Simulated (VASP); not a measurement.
Set up this calculation in VASP 6.6.1, as the native input.

```yaml
Task: single point
Functional: LDA
Potentials_or_basis: VASP PAW LDA potentials, release 64 (Mo_sv, Se)
Cutoff: 500 eV
k_mesh: 8 × 8 × 2
Occupations: gaussian, width 0.05 eV
Spin: collinear spin
Starting_moments: "[0.05, 0.05, 0.0, 0.0, 0.0, 0.0] μB"
Dipole_correction: no
Further_INCAR_settings: ALGO = Normal; EDIFF = 1e-06; NBANDS = 39
```

The structure of MoSe2 lies in POSCAR:

```
MoSe2
1.0
    3.2560023490      0.0000000000      0.0000000000
   -1.6280011745      2.8197807490      0.0000000000
    0.0000000000      0.0000000000     12.9359685271
Mo Se
2 4
Direct
    0.3333333333      0.6666666667      0.2500000000
    0.6666666667      0.3333333333      0.7500000000
    0.3333333333      0.6666666667      0.6219703795
    0.6666666667      0.3333333333      0.1219703795
    0.3333333333      0.6666666667      0.8780296205
    0.6666666667      0.3333333333      0.3780296205
```

One way to write it, as run:

INCAR

```
PREC = Accurate
ENCUT = 500
EDIFF = 1E-6
ISMEAR = 0
SIGMA = 0.05
LREAL = F
LASPH = T
NELM = 200
ALGO = Normal
ISIF = 2
LWAVE = F
LCHARG = T
ISPIN = 2
MAGMOM = 0.05 0.05 0 0 0 0
LORBIT = 11
LMAXMIX = 4
GGA = CA
LELF = T
LVHAR = T
NBANDS = 39
GGA_COMPAT = F
```

KPOINTS

```
Automatic mesh
0
Gamma
  8 8 2
```

Potentials or basis: VASP PAW LDA potentials, release 64 (Mo_sv, Se).

Launch:

```sh
$ cat potpaw_LDA.64/Mo_sv/POTCAR potpaw_LDA.64/Se/POTCAR > POTCAR
$ mpirun -np 1 vasp_std > vasp.out
```

It gave:

```json
{
 "Pressure": "-0.2 GPa",
 "Largest force": "0.076 eV/Å",
 "Band gap on the k mesh": "0.90 eV (least direct gap 1.72 eV)",
 "Net moment": "0.00 μB per cell",
 "Valence electrons inside the program's atomic spheres": "Mo 12.49; Se 3.89"
}
```

Run time: 3.2 min on 1 thread of Oxide Virtual Turin-like Processor, with other jobs on the host, peak memory 0.23 GiB.
